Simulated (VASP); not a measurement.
# TlCl (Pm-3m) in VASP: single point with PBE

Aim: the single point of TlCl with PBE.

Everything below comes from runs of VASP 6.6.1. Logs are shortened: lines on timing, memory, paths and dates and some standing lists are left out, and cuts for length are marked.

## Step 1: The cell of the first run

Symmetry: Pm-3m, No. 221, cubic system. The conventional cell has a = 3.828 Å, b = 3.828 Å, c = 3.828 Å, α = 90.00°, β = 90.00°, γ = 90.00°. Within 4.4 Å of Tl (site symmetry m-3m) lie 8 Cl at 3.32 Å and 6 Tl at 3.83 Å. Within 4.4 Å of Cl (site symmetry m-3m) lie 8 Tl at 3.32 Å and 6 Cl at 3.83 Å.

## Step 2: Single point, PBE

Contents of POSCAR:

```
TlCl
1.0
    3.8282720000      0.0000000000      0.0000000000
    0.0000000000      3.8282720000      0.0000000000
    0.0000000000      0.0000000000      3.8282720000
Tl Cl
1 1
Direct
    0.0000000000      0.0000000000      0.0000000000
    0.5000000000      0.5000000000      0.5000000000
```

Contents of INCAR.step1:

```
PREC = Accurate
ENCUT = 400
EDIFF = 1E-6
ISMEAR = -1
SIGMA = 0.1
LREAL = False
LASPH = True
NELM = 120
ALGO = Normal
ISIF = 2
LWAVE = False
LCHARG = True
GGA = PE
NBANDS = 17
GGA_COMPAT = False
NEDOS = 2001
LORBIT = 11
```

Contents of KPOINTS.step1:

```
regular mesh
0
Gamma
  7 7 7
```

Contents of INCAR.step2:

```
PREC = Accurate
ENCUT = 400
EDIFF = 1E-6
ISMEAR = -5
SIGMA = 0.1
LREAL = False
LASPH = True
NELM = 120
ALGO = Normal
ISIF = 2
LWAVE = False
LCHARG = False
GGA = PE
LORBIT = 11
NBANDS = 17
NEDOS = 2001
ICHARG = 11
GGA_COMPAT = False
```

Contents of KPOINTS.step2:

```
regular mesh
0
Gamma
  11 11 11
```

Potentials or basis: VASP PAW PBE potentials, release 64 (Tl_d, Cl).

Run with:

```bash
$ cat potpaw_PBE.64/Tl_d/POTCAR potpaw_PBE.64/Cl/POTCAR > POTCAR
$ cp INCAR.step1 INCAR
$ cp KPOINTS.step1 KPOINTS
$ mpirun -np 1 vasp_std > vasp.out
$ cp INCAR.step2 INCAR
$ cp KPOINTS.step2 KPOINTS
$ mpirun -np 1 vasp_std > vasp.out
```

OUTCAR:

```text
PREC = Accurate
   ENCUT = 400
   EDIFF = 1E-6
   ISMEAR = -5
   LREAL = False
   LASPH = True
   NELM = 120
   ISIF = 2
   GGA = PE
   LORBIT = 11
   ICHARG = 11

 ion  position               nearest neighbor table
   1  0.000  0.000  0.000-   2 3.32   2 3.32   2 3.32   2 3.32   2 3.32   2 3.32   2 3.32   2 3.32

   2  0.500  0.500  0.500-   1 3.32   1 3.32   1 3.32   1 3.32   1 3.32   1 3.32   1 3.32   1 3.32

  LATTYP: Found a simple cubic cell.
 ALAT       =     3.8282720000

  Lattice vectors:

 A1 = (   3.8282720000,   0.0000000000,   0.0000000000)
 A2 = (   0.0000000000,   3.8282720000,   0.0000000000)
 A3 = (   0.0000000000,   0.0000000000,   3.8282720000)

Analysis of symmetry for initial positions (statically):
=====================================================================
 Subroutine PRICEL returns:
 Original cell was already a primitive cell.

 Routine SETGRP: Setting up the symmetry group for a
 simple cubic supercell.

 Subroutine GETGRP returns: Found 48 space group operations
 (whereof 48 operations were pure point group operations)
 out of a pool of 48 trial point group operations.

The static configuration has the point symmetry O_h .

Analysis of symmetry for dynamics (positions and initial velocities):
=====================================================================
 Subroutine PRICEL returns:
 Original cell was already a primitive cell.

 Routine SETGRP: Setting up the symmetry group for a
 simple cubic supercell.

 Subroutine GETGRP returns: Found 48 space group operations
 (whereof 48 operations were pure point group operations)
 out of a pool of 48 trial point group operations.

The dynamic configuration has the point symmetry O_h .

 Subroutine INISYM returns: Found 48 space group operations
 (whereof 48 operations are pure point group operations),
 and found     1 'primitive' translations

----------------------------------------------------------------------------------------

                                     Primitive cell

  volume of cell :      56.1059

  direct lattice vectors                    reciprocal lattice vectors
     3.828272000  0.000000000  0.000000000     0.261214459  0.000000000  0.000000000
     0.000000000  3.828272000  0.000000000     0.000000000  0.261214459  0.000000000
     0.000000000  0.000000000  3.828272000     0.000000000  0.000000000  0.261214459

  length of vectors
     3.828272000  3.828272000  3.828272000     0.261214459  0.261214459  0.261214459

  position of ions in fractional coordinates (direct lattice)
     0.000000000  0.000000000  0.000000000
     0.500000000  0.500000000  0.500000000

  ion indices of the primitive-cell ions
   primitive index   ion index
                 1           1
                 2           2

----------------------------------------------------------------------------------------

 KPOINTS: regular mesh

Automatic generation of k-mesh.
 Grid dimensions read from file:
 generate k-points for:   11   11   11

 Generating k-lattice:

  Cartesian coordinates                     Fractional coordinates (reciprocal lattice)
     0.023746769  0.000000000  0.000000000     0.090909091  0.000000000  0.000000000
     0.000000000  0.023746769  0.000000000     0.000000000  0.090909091  0.000000000
     0.000000000  0.000000000  0.023746769     0.000000000  0.000000000  0.090909091

  Length of vectors
     0.023746769  0.023746769  0.023746769

  Shift w.r.t. Gamma in fractional coordinates (k-lattice)
     0.000000000  0.000000000  0.000000000

 TETIRR: Found    651 inequivalent tetrahedra from     7986

 Subroutine IBZKPT returns following result:
 ===========================================

 Found     56 irreducible k-points:

 Following reciprocal coordinates:
            Coordinates               Weight
  0.000000  0.000000  0.000000      1.000000
  0.090909  0.000000  0.000000      6.000000
  0.181818  0.000000  0.000000      6.000000
  0.272727  0.000000  0.000000      6.000000
  0.363636  0.000000  0.000000      6.000000
  0.454545  0.000000  0.000000      6.000000
[... 16 lines left out ...]
  0.181818  0.090909  0.090909     24.000000
  0.272727  0.090909  0.090909     24.000000
 [... further k-points ...]
   k-points           NKPTS =     56   k-points in BZ     NKDIM =     56   number of bands    NBANDS=     17
   number of dos      NEDOS =   2001   number of ions     NIONS =      2
   total plane-waves  NPLWV =  21952
   dimension x,y,z NGX =    28 NGY =   28 NGZ =   28
   dimension x,y,z NGXF=    56 NGYF=   56 NGZF=   56
   ions per type =               1   1
   NGX,Y,Z   is equivalent  to a cutoff of  12.16, 12.16, 12.16 a.u.
   NGXF,Y,Z  is equivalent  to a cutoff of  24.32, 24.32, 24.32 a.u.
 SYSTEM =  unknown system
   PREC   = accura    normal or accurate (medium, high low for compatibility)
   ISTART =      0    job   : 0-new  1-cont  2-samecut
   ICHARG =     11    charge: 1-file 2-atom 10-const
   ISPIN  =      1    spin polarized calculation?
   LNONCOLLINEAR =      F non collinear calculations
   LSORBIT =      F    spin-orbit coupling
   LASPH  =      T    aspherical Exc in radial PAW
   ENCUT  =  400.0 eV  29.40 Ry    5.42 a.u.   6.24  6.24  6.24*2*pi/ulx,y,z
   NELM   =    120;   NELMIN=  2; NELMDL=  0     # of ELM steps
   EDIFF  = 0.1E-05   stopping-criterion for ELM
   LREAL  =      F    real-space projection
   EDIFFG = 0.1E-04   stopping-criterion for IOM
   NSW    =      0    number of steps for IOM
   IBRION =     -1    ionic relax: 0-MD 1-quasi-New 2-CG
   NFREE  =      0    steps in history (QN), initial steepest desc. (CG)
   ISIF   =      2    stress and relaxation
   ISYM   =      2    0-nonsym 1-usesym 2-fastsym
   POTIM  = 0.5000    time-step for ionic-motion
   TEBEG  =    0.0;   TEEND  =   0.0 temperature during run
   PSTRESS=    0.0 pullay stress
   NELECT =      20.0000    total number of electrons
   NUPDOWN=      -1.0000    fix difference up-down
   EMIN   =  10.00;   EMAX   =-10.00  energy-range for DOS
   EFERMI =   0.00;   METHOD = LEGACY
   ISMEAR =    -5;   SIGMA  =   0.10  broadening in eV -4-tet -1-fermi 0-gaus
   EFERMI_NEDOS =   21; number of points for ismear=-14 and -15
   IALGO  =     38    algorithm
   IMIX   =      4    mixing-type and parameters
     AMIX     =   0.40;   BMIX     =  1.00
     AMIX_MAG =   1.60;   BMIX_MAG =  1.00
  volume/ion in A,a.u.               =      28.05       189.31
  Fermi-wavevector in a.u.,A,eV,Ry     =   1.160777  2.193550 18.332527  1.347403
  Thomas-Fermi vector in A             =   2.297356
   LORBIT       =     11    0 simple, 1 ext, 2 COOP (PROOUT), +10 PAW based schemes
   GGA     = PE    functional components
   LHFCALC =     F    Hartree Fock is set to
   AEXX    =    0.0000 exact exchange contribution
   IVDW    =     0    specifies the selected vdW correction
   LEPSILON=     F    determine dielectric tensor
   LRPA    =     F    only Hartree local field effects (RPA)
 non-spin polarized calculation
 Fermi weights with tetrahedron method with Bloechl corrections
  energy-cutoff  :      400.00
  volume of cell :       56.11
 maximum number of plane-waves:      1029
 NGX is ok and might be reduce to    28

 number of electron      19.9999994 magnetization

 Free energy of the ion-electron system (eV)
  ---------------------------------------------------
  ext. energy  EPLUGINS =         0.00000000
  ---------------------------------------------------
  free energy    TOTEN  =        -6.00255436 eV

  energy without entropy =       -6.00255436  energy(sigma->0) =       -6.00255436

 E-fermi :   2.6998     XC(G=0):  -9.1603

 val. band max:        2.6926836214   @ k =   0.4545   0.0000   0.0000
 cond. band min:       4.9627665903   @ k =   0.4545   0.0000   0.0000
 fundamental gap:      2.2700829689
 Fermi energy:         2.6997932790

 k-point     1 :       0.0000    0.0000    0.0000
  band No.  band energies     occupation
      1     -11.0426      2.00000
      2      -7.1765      2.00000
      3      -7.1765      2.00000
      4      -6.9308      2.00000
      5      -6.9308      2.00000
      6      -6.9308      2.00000
[... 9 lines left out ...]
     16      15.3375      0.00000
     17      16.9766      0.00000

 k-point     2 :       0.0909    0.0000    0.0000
  band No.  band energies     occupation
      1     -11.0236      2.00000
      2      -7.1753      2.00000
      3      -7.1622      2.00000
      4      -6.9374      2.00000
      5      -6.9374      2.00000
      6      -6.9302      2.00000
[... 9 lines left out ...]
     16      15.8151      0.00000
     17      16.8714      0.00000

 k-point     3 :       0.1818    0.0000    0.0000
  band No.  band energies     occupation
      1     -10.9716      2.00000
      2      -7.1721      2.00000
      3      -7.1245      2.00000
      4      -6.9551      2.00000
      5      -6.9551      2.00000
      6      -6.9286      2.00000
[... 9 lines left out ...]
     16      16.8133      0.00000
     17      16.8288      0.00000

 k-point     4 :       0.2727    0.0000    0.0000
  band No.  band energies     occupation
      1     -10.9012      2.00000
      2      -7.1680      2.00000
      3      -7.0766      2.00000
      4      -6.9781      2.00000
      5      -6.9781      2.00000
      6      -6.9264      2.00000
[... 9 lines left out ...]
     16      15.7370      0.00000
     17      16.9516      0.00000
[... 343 lines left out ...]
      1     -10.9876      2.00000
      2      -7.1530      2.00000
      3      -7.1530      2.00000
      4      -6.9432      2.00000
      5      -6.9423      2.00000
      6      -6.9423      2.00000
[... 9 lines left out ...]
     16      16.1386      0.00000
     17      16.3532      0.00000

 k-point    23 :       0.1818    0.0909    0.0909
  band No.  band energies     occupation
      1     -10.9394      2.00000
      2      -7.1500      2.00000
      3      -7.1143      2.00000
      4      -6.9607      2.00000
      5      -6.9560      2.00000
      6      -6.9407      2.00000
[... 9 lines left out ...]
     16      15.6400      0.00000
     17      16.3032      0.00000

 k-point    24 :       0.2727    0.0909    0.0909
  band No.  band energies     occupation
      1     -10.8745      2.00000
      2      -7.1459      2.00000
      3      -7.0651      2.00000
      4      -6.9845      2.00000
      5      -6.9723      2.00000
      6      -6.9381      2.00000
[... 9 lines left out ...]
     16      15.3218      0.00000
     17      16.0681      0.00000

 [... further k-points ...]

------------------------ aborting loop because EDIFF is reached ----------------------------------------

  FORCE on cell =-STRESS in cart. coord.  units (eV):
  Direction    XX          YY          ZZ          XY          YZ          ZX
  --------------------------------------------------------------------------------------
  -------------------------------------------------------------------------------------
  Total        0.4605853      0.4605853      0.4605853     -0.0000000      0.0000000      0.0000000
  in kB       13.1526215     13.1526215     13.1526215     -0.0000000      0.0000000      0.0000000
  external PRESSURE =      13.1526215 kB  Pullay stress =       0.0000000 kB

 VOLUME and BASIS-vectors are now :
 -----------------------------------------------------------------------------
  energy-cutoff  :      400.00
  volume of cell :       56.11
      direct lattice vectors                 reciprocal lattice vectors
     3.828272000  0.000000000  0.000000000     0.261214459  0.000000000  0.000000000
     0.000000000  3.828272000  0.000000000     0.000000000  0.261214459  0.000000000
     0.000000000  0.000000000  3.828272000     0.000000000  0.000000000  0.261214459

 POSITION                                       TOTAL-FORCE (eV/Angst)
 -----------------------------------------------------------------------------------
      0.00000      0.00000      0.00000         0.000000      0.000000      0.000000
      1.91414      1.91414      1.91414         0.000000      0.000000      0.000000
 -----------------------------------------------------------------------------------
    total drift:                                0.000000      0.000000      0.000000

  FREE ENERGIE OF THE ION-ELECTRON SYSTEM (eV)
  ---------------------------------------------------
  free  energy   TOTEN  =        -6.0025543643 eV

  energy  without entropy=       -6.0025543643  energy(sigma->0) =       -6.00255436

 total charge

# of ion       s       p       d       tot
------------------------------------------
    1        1.316   0.121   9.669  11.105
    2        1.603   3.498   0.000   5.101
--------------------------------------------------
tot          2.919   3.619   9.669  16.207
```

It took 33 s on 1 thread of AMD EPYC 7R13 (Zen 3), shared host; peak memory 0.14 GiB.

What came out:

```
Valence electrons inside the program's atomic spheres : Tl 11.11; Cl 5.10
```

Caveat: spin-orbit coupling is left out, which moves the levels of the heavy elements.
